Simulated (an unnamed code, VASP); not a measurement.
# One calculation of Rh3N2, two programs

```
CELL_PARAMETERS angstrom
3.36704 0.00000 0.00000
-1.68352 2.91594 0.00000
0.00000 0.00000 5.23856
ATOMIC_POSITIONS crystal
Rh 0.00000 0.00000 0.00000
Rh 0.33333 0.66667 0.64500
Rh 0.66667 0.33333 0.35500
N 0.33333 0.66667 0.24500
N 0.66667 0.33333 0.75500
```

Alike in both runs: task single point; functional PBE; k mesh 6 × 6 × 4; occupations gaussian, width 0.1 eV; collinear spin.

|  | VASP | unnamed code |
| --- | --- | --- |
| version | VASP 6.6.1 | unnamed code |
| potentials or method | VASP PAW PBE potentials, release 64 (Rh_pv, N) | scalar-relativistic, plane waves, PAW |
| plane-wave cutoff (eV) | 520 | 420 |
| valence electrons in the cell | 55 | 61 |

```tsv
	VASP	unnamed code	unnamed code less VASP
gap on the k mesh at the Fermi level (eV)	none	none	-
rms of the force components (eV/Å)	1.119	1.109	-0.0100
net moment per atom (μB)	0.00	0.00	0.000
```

Atom by atom the forces differ by 0.011 eV/Å (rms over components). A gap of «none» marks a metal or a gap that the smearing closes. VASP's potentials hold 55 valence electrons a cell and the unnamed code's 61, so a difference there can come from the potentials and not from the codes. The unnamed code's warnings: seeded moment not kept.

Run times:

|  | VASP | unnamed code |
| --- | --- | --- |
| wall time | not given | 9 s |
| run on | 1 core | 1 thread |
| processor | AMD EPYC 7R43 (Zen 3) | Intel Xeon Platinum 8375C (Ice Lake) |
| launch command | `mpirun -np 1 vasp_std > vasp.out` | `dft run input.yaml --threads 1 --pin off --max-ram 2560MiB --backend cpu --events-out ev --progress --plain --runs-dir out` |

Each time is that of a single run on a shared host, so it is rough. A time includes anything else that the run computed. The unnamed code was a development build.
